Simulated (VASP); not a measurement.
A run of VASP 6.6.1 is set up as follows.

File POSCAR:

```
Ba2Al3C
1.0
    3.6946854849      0.0000000000      0.0000000000
   -1.8473427424      3.1996914889      0.0000000000
    0.0000000000      0.0000000000     21.3016068672
Ba Al C
4 6 2
Direct
    0.3333333333      0.6666666667      0.9280000000
    0.6666666667      0.3333333333      0.4280000000
    0.6666666667      0.3333333333      0.0720000000
    0.3333333333      0.6666666667      0.5720000000
    0.0000000000      0.0000000000      0.5000000000
    0.0000000000      0.0000000000      0.0000000000
    0.3333333333      0.6666666667      0.3650000000
    0.6666666667      0.3333333333      0.8650000000
    0.6666666667      0.3333333333      0.6350000000
    0.3333333333      0.6666666667      0.1350000000
    0.0000000000      0.0000000000      0.2500000000
    0.0000000000      0.0000000000      0.7500000000
```

File INCAR.step1:

```
  PREC = Accurate
  ENCUT = 520
  ISMEAR = 0
  SIGMA = 0.1
  LREAL = False
  LASPH = True
  NELM = 80
  NBANDS = 45
  GGA = PE
  ALGO = Normal
  EDIFF = 1E-4
  LWAVE = True
  LCHARG = False
```

The input INCAR.step2:

```
  PREC = Accurate
  ENCUT = 520
  EDIFF = 1E-7
  ISMEAR = 0
  SIGMA = 0.1
  LREAL = False
  LASPH = True
  NELM = 80
  ALGO = Normal
  ISIF = 2
  LWAVE = False
  LCHARG = False
  METAGGA = R2SCAN
  LMIXTAU = True
  NBANDS = 45
  ISTART = 1
```

KPOINTS

```
regular mesh
0
Gamma
  6 6 1
```

Potentials or basis: VASP PAW PBE potentials, release 64 (Ba_sv, Al, C).

Launch:

```sh
$ cat potpaw_PBE.64/Ba_sv/POTCAR potpaw_PBE.64/Al/POTCAR potpaw_PBE.64/C/POTCAR > POTCAR
$ cp INCAR.step1 INCAR
$ mpirun -np 1 vasp_std > vasp.out
$ cp INCAR.step2 INCAR
$ mpirun -np 1 vasp_std > vasp.out
```

Q: What does it give for the largest force?

A: 6.352 eV/Å.

Q: Predict the band gap on the k mesh.

A: Zero (bands 33 and 34 overlap by 0.46 eV).

Q: What does it give for the pressure?

A: 33.9 GPa.

Forces on the atoms (eV/Å):
```
Ba   0.000  0.000  0.467
Ba   0.000  0.000  0.467
Ba   0.000  0.000 -0.467
Ba   0.000  0.000 -0.467
Al   0.000  0.000  0.000
Al   0.000  0.000  0.000
Al   0.000  0.000 -6.352
Al   0.000  0.000 -6.352
Al   0.000  0.000  6.352
Al   0.000  0.000  6.352
C    0.000  0.000  0.000
C    0.000  0.000  0.000
```

Caveat: the stress differs along the axes, from 24 to 39 GPa; the PAW data sets were made with another functional, which shifts forces and pressure a little; spin-orbit coupling is left out, which moves the levels of the heavy elements.

The r2SCAN single point behind this (12 atoms in its input) took 31 min (wall time) on one MPI rank of AMD EPYC 7R43 (Zen 3). The host was shared, so the time is rough.
